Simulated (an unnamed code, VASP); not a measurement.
AlH8 in VASP and in the unnamed code

```
Al H
1.0
    -3.40937    3.40937    1.59553
     3.40937   -3.40937    1.59553
     3.40937    3.40937   -1.59553
Al H
1 8
Direct
  0.00000 0.00000 0.00000
  0.33815 0.33815 0.67630
  0.66185 0.66185 0.32370
  0.66185 0.33815 0.00000
  0.00000 0.67072 0.67072
  0.32928 0.00000 0.32928
  0.67072 0.00000 0.67072
  0.00000 0.32928 0.32928
  0.33815 0.66185 0.00000
```

Change from the starting cell: species swapped into the TiPt8 type (I4/mmm, No. 139).

Alike in both runs: task single point; functional PBE; k mesh 6 × 6 × 6; occupations gaussian, width 0.1 eV; no spin polarisation.

|  | VASP | unnamed code |
| --- | --- | --- |
| version | VASP 6.6.1 | unnamed code |
| potentials or method | VASP PAW PBE potentials, release 64 (Al, H) | scalar-relativistic, plane waves, PAW |
| plane-wave cutoff (eV) | 520 | 420 |
| valence electrons in the cell | 11 | 11 |

|  | VASP | unnamed code | unnamed code less VASP |
| --- | --- | --- | --- |
| gap on the k mesh at the Fermi level (eV) | none | none | - |
| pressure (GPa) | -19.9 | -19.8 | +0.13 |
| traceless stress, the component that is largest in VASP (GPa) | 0.06 | 0.06 | +0.001 |
| rms of the force components (eV/Å) | 0.276 | 0.276 | -0.0001 |

Atom by atom the forces differ by 0.000 eV/Å (rms over components). A gap of «none» marks a metal or a gap that the smearing closes.

The k mesh is coarse, so the values compare programs but aren't converged.

Cost of the runs:

- unnamed code: 3.3 s of wall time on 1 thread of an Arm Neoverse N1, started by `dft run input.yaml --threads 1 --pin off --max-ram 2560MiB --backend cpu --events-out ev --progress --plain --runs-dir out`.

Each run was timed once on a host shared with other jobs, which can slow it. A run may also have computed things that aren't shown. The unnamed code was a development build. These times show the scale of the cost.
